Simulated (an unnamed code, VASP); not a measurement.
## PdBr in VASP and in the unnamed code

```xyz
8
Lattice="5.8968 0.0000 0.0000 0.0000 5.8968 0.0000 0.0000 0.0000 5.8968" Properties=species:S:1:pos:R:3 pbc="T T T"
Pd    0.1799    0.1799    0.1799
Pd    2.7685    5.7169    3.1284
Pd    3.1284    2.7685    5.7169
Pd    5.7169    3.1284    2.7685
Br    4.5340    4.5340    4.5340
Br    4.3113    1.3629    1.5855
Br    1.5855    4.3113    1.3629
Br    1.3629    1.5855    4.3113
```

Alike in both runs: functional PBE; k mesh 8 × 8 × 8; occupations gaussian, width 0.1 eV; no spin polarisation.

The unnamed code relaxed the structure, and its values are those at the end. VASP's run is a single point on that final structure, the one shown.

|  | VASP | unnamed code |
| --- | --- | --- |
| version | VASP 6.6.1 | unnamed code |
| potentials or method | VASP PAW PBE potentials, release 64 (Pd, Br) | scalar-relativistic, plane waves, PAW |
| plane-wave cutoff (eV) | 500 | 420 |
| valence electrons in the cell | 68 | 100 |

|  | VASP | unnamed code | unnamed code less VASP |
| --- | --- | --- | --- |
| gap on the k mesh at the Fermi level (eV) | none | none | - |
| pressure (GPa) | 0.0 | 0.0 | 0.00 |

A gap of «none» marks a metal or a gap that the smearing closes. VASP's potentials hold 68 valence electrons a cell and the unnamed code's 100, so a difference there can come from the potentials and not from the codes.

Cost of the runs:

|  | VASP | unnamed code |
| --- | --- | --- |
| wall time | not given | 264 s |
| run on | 1 core | 1 thread |
| processor | Intel Xeon 6975P-C (Granite Rapids) | Intel Xeon 6975P-C (Granite Rapids) |
| launch command | `mpirun -np 1 vasp_std > vasp.out` | `dft run input.yaml --threads 1 --pin off --max-ram 2560MiB --backend cpu --events-out ev --progress --plain --runs-dir out` |

Each time is that of a single run on a shared host, so it is rough. The unnamed code's time covers its whole relaxation, of 12 steps. The unnamed code was a development build. These times show the scale of the cost.
